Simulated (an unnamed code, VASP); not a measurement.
# One calculation of Co, two programs

```
CELL_PARAMETERS angstrom
2.40892 0.00000 0.00000
0.00000 2.40892 0.00000
0.00000 0.00000 3.40566
ATOMIC_POSITIONS crystal
Co 0.00000 0.00000 0.00000
Co 0.50000 0.50000 0.50000
```

Alike in both runs: task single point; functional PBEsol; k mesh 15 × 15 × 10; occupations fermi-dirac, width 0.05 eV; collinear spin.

|  | VASP | unnamed code |
| --- | --- | --- |
| version | VASP 6.6.1 | unnamed code |
| potentials or method | VASP PAW PBE potentials, release 64 (Co) | plane waves (420 eV) with PAW, scalar-relativistic |
| plane-wave cutoff (eV) | 520 | 420 |
| valence electrons in the cell | 18 | 34 |

|  | VASP | unnamed code | unnamed code less VASP |
| --- | --- | --- | --- |
| pressure (GPa) | 13.7 | 15.0 | +1.30 |
| traceless stress, the component that is largest in VASP (GPa) | -0.22 | -0.27 | -0.044 |
| net moment per atom (μB) | 1.58 | 1.58 | +0.007 |
| size of the moment on the site where the two differ most (μB) | 1.57 | 1.64 | +0.063 |

VASP's potentials were made for PBE, not for PBEsol, and the unnamed code warns of the same on its side. Site moments also hang on the region over which each program counts them. VASP's potentials hold 18 valence electrons a cell and the unnamed code's 34, so a difference there can come from the potentials and not from the codes.

Time and hardware:

- unnamed code: 7.3 s of wall time on 2 threads of an Arm Neoverse V2, started by `dft run input.yaml --threads 2 --pin off --max-ram 5120MiB --backend cpu --events-out ev --progress --plain --runs-dir out`.

Each run was timed once on a shared host, so it is rough. A run may also have computed things that aren't shown. The unnamed code was a development build.
